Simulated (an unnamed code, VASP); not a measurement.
# Two plane-wave programs on NiO

Contents of INCAR:

```
SYSTEM = NiO
  PREC = Accurate
  ENCUT = 700
  EDIFF = 1E-6
  ISMEAR = 0
  SIGMA = 0.05
  LREAL = .False.
  LASPH = .True.
  NELM = 200
  ALGO = Normal
  ISIF = 2
  LWAVE = .False.
  LCHARG = .False.
  ISPIN = 2
  MAGMOM = 1.91 0.21
  LORBIT = 11
  LMAXMIX = 4
  LDAU = .True.
  LDAUTYPE = 2
  LDAUL = 2 -1
  LDAUU = 6.2 0
  LDAUJ = 0 0
  LDAUPRINT = 1
  GGA = RE
  IVDW = 13
  NBANDS = 23
  GGA_COMPAT = .False.
```

KPOINTS

```
Automatic mesh
0
Gamma
  10 10 10
  0 0 0
```

Contents of POSCAR:

```
NiO
1.0
    0.0000000000      2.1164828959      2.1164828959
    2.1164828959      0.0000000000      2.1164828959
    2.1164828959      2.1164828959      0.0000000000
Ni O
1 1
Direct
    0.0000000000      0.0000000000      0.0000000000
    0.5000000000      0.5000000000      0.5000000000
```

Input for the unnamed code:

```yaml
crystal:
  lattice:
    - [0.0, 2.1164828959, 2.1164828959]
    - [2.1164828959, 0.0, 2.1164828959]
    - [2.1164828959, 2.1164828959, 0.0]
  atoms:
    - { symbol: Ni, position: [0.0, 0.0, 0.0], spin: 1.91 }
    - { symbol: O, position: [0.5, 0.5, 0.5] }
basis:
  ecutwfc: 420
  ecutrho_ratio: 4
kpoints:
  mp_grid: { grid: [10, 10, 10] }
hamiltonian:
  xc: revpbe
  dispersion: d4
  hubbard:
    sites:
      - { species: Ni, l: d, u_eff: 6.2, starting_ns: start.occupation_matrices }
    ns_hold: { iters: 6 }
scf:
  occupations: { method: gaussian, width: 0.05 }
  lower_state_search: "off"
output:
  forces: true
  stress: true
  eigenvalues: true
  populations: true
  hubbard: { sites: [{ species: Ni, l: d }] }
magnetization:
  spin_polarized: true
```

Alike in both runs: task single point; functional revPBE; dispersion D4; k mesh 10 × 10 × 10; occupations gaussian, width 0.05 eV; collinear spin; Hubbard terms Ni d U = 6.2 eV.

|  | VASP | unnamed code |
| --- | --- | --- |
| version | VASP 6.6.1 | unnamed code |
| potentials or method | VASP PAW PBE potentials, release 64 (Ni_sv_GW, O) | scalar-relativistic, plane waves, PAW |
| plane-wave cutoff (eV) | 700 | 420 |
| valence electrons in the cell | 24 | 24 |

The unnamed code gave:

* gap on the k mesh at the Fermi level (eV): 2.10
* least direct gap on the mesh (eV): 2.99
* pressure (GPa): 0.1
* net moment per atom (μB): 1.00
* size of the moment on the site where the two differ most (μB): 1.74

Task: Estimate VASP's values.

Result: gap on the k mesh at the Fermi level (eV): 2.18; least direct gap on the mesh (eV): 3.43; pressure (GPa): -2.1; net moment per atom (μB): 1.00; size of the moment on the site where the two differ most (μB): 1.80.

VASP's potentials were made for PBE, not for revPBE. Site moments also hang on the region over which each program counts them. The programs project onto different local orbitals, so the same U acts differently, and such runs can settle in different states. The unnamed code's warnings: dispersion switch in reach, stability check not made.

Run times:

- unnamed code: 1.6 s of wall time on 4 threads of an Arm Neoverse V1, started by `dft run input.yaml --threads 4 --pin off --max-ram 8192MiB --backend cpu --events-out ev --progress --plain --runs-dir out`.

Each time is that of a single run on a shared host, so it is rough. A run may also have computed things that aren't shown. The unnamed code was a development build. These times show the scale of the cost.
